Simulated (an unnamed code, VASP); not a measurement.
F: VASP beside the unnamed code

```
CELL_PARAMETERS angstrom
10.00000 0.00000 0.00000
0.00000 10.50000 0.00000
0.00000 0.00000 11.00000
ATOMIC_POSITIONS crystal
F 0.50000 0.50000 0.43648
F 0.50000 0.50000 0.56352
```

Alike in both runs: functional PBEsol; k mesh 1 × 1 × 1; occupations gaussian, width 0.01 eV; no spin polarisation.

The unnamed code relaxed the structure, and its values are those at the end. VASP's run is a single point on that final structure, the one shown.

|  | VASP | unnamed code |
| --- | --- | --- |
| version | VASP 6.6.1 | unnamed code |
| potentials or method | VASP PAW PBE potentials, release 64 (F_h) | scalar-relativistic, plane waves, PAW |
| plane-wave cutoff (eV) | 1010 | 420 |
| valence electrons in the cell | 14 | 14 |

|  | VASP | unnamed code | unnamed code less VASP |
| --- | --- | --- | --- |
| gap on the k mesh at the Fermi level (eV) | 3.74 | 3.73 | -0.015 |
| rms of the force components (eV/Å) | 0.033 | 0.001 | -0.0319 |

VASP's potentials were made for PBE, not for PBEsol, and the unnamed code warns of the same on its side. The unnamed code's warnings: stress scf threshold loose, xc potential rough in thin density.

Run times:

|  | VASP | unnamed code |
| --- | --- | --- |
| wall time | not given | 6 s |
| run on | 1 core | 2 threads |
| processor | Intel Xeon Platinum 8259CL (Skylake/Cascade Lake) | Intel Xeon Platinum 8559C (Emerald Rapids) |
| launch command | `mpirun -np 1 vasp_gam > vasp.out` | `dft run input.yaml --threads 2 --pin off --max-ram 5120MiB --backend cpu --events-out ev --progress --plain --runs-dir out` |

Each run was timed once on a host shared with other jobs, which can slow it. The unnamed code's time covers its whole relaxation, of 4 steps. The unnamed code was a development build. These times show the scale of the cost.
